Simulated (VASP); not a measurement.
Set up this calculation in VASP 6.6.1, as the native input.

* Task: single point
* Functional: r2SCAN
* Potentials or basis: VASP PAW PBE potentials, release 64 (Pb_d, S, Se)
* Cutoff: 520 eV
* k mesh: 12 × 12 × 1
* Occupations: fermi-dirac, width 0.02 eV
* Spin: no spin polarisation
* Dipole correction: yes
* Further INCAR settings: ALGO = Normal; EDIFF = 1e-07; NBANDS = 20

The system is PbSeS, a slab with vacuum.

```
Pb S Se
1.0
     3.89399    0.00000    0.00000
    -1.94699    3.37229    0.00000
     0.00000    0.00000   30.13158
Pb S Se
1 1 1
Cartesian
  0.0000 0.0000 9.0521
  0.0000 2.2482 10.5616
  1.9470 1.1241 7.3863
```

These files were run (other wordings do the same):

POSCAR

```
PbSeS
1.0
    3.8939893738      0.0000000000      0.0000000000
   -1.9469946869      3.3722937198      0.0000000000
    0.0000000000      0.0000000000     30.1315814032
Pb S Se
1 1 1
Direct
    0.0000000000      0.0000000000      0.3004200915
    0.3333333333      0.6666666667      0.3505144933
    0.6666666667      0.3333333333      0.2451352112
```

INCAR.step1

```
PREC = Accurate
ENCUT = 520
ISMEAR = -1
SIGMA = 0.02
LREAL = False
LASPH = True
NELM = 100
LDIPOL = True
IDIPOL = 3
DIPOL = 0.5 0.5 0.299
NBANDS = 20
GGA = PE
ALGO = Normal
EDIFF = 1E-4
LWAVE = True
LCHARG = False
```

INCAR.step2

```
PREC = Accurate
ENCUT = 520
EDIFF = 1E-7
ISMEAR = -1
SIGMA = 0.02
LREAL = False
LASPH = True
NELM = 100
ALGO = Normal
ISIF = 2
LWAVE = False
LCHARG = False
LDIPOL = True
IDIPOL = 3
DIPOL = 0.5 0.5 0.299
METAGGA = R2SCAN
LMIXTAU = True
NBANDS = 20
ISTART = 1
```

KPOINTS

```
Automatic mesh
0
Gamma
  12 12 1
```

Potentials or basis: VASP PAW PBE potentials, release 64 (Pb_d, S, Se).

Command:

```console
$ cat potpaw_PBE.64/Pb_d/POTCAR potpaw_PBE.64/S/POTCAR potpaw_PBE.64/Se/POTCAR > POTCAR
$ cp INCAR.step1 INCAR
$ mpirun -np 1 vasp_std > vasp.out
$ cp INCAR.step2 INCAR
$ mpirun -np 1 vasp_std > vasp.out
```

It gave:

```
Largest force          : 0.015 eV/Å
Band gap on the k mesh : 0.45 eV (least direct gap 0.78 eV)
```

Caveat: the PAW data sets were made with another functional, which shifts forces and pressure a little; spin-orbit coupling is left out, which moves the levels of the heavy elements.

It took 49 min on 1 thread of Intel Xeon 8259CL, with other jobs on the host, peak memory 0.64 GiB.
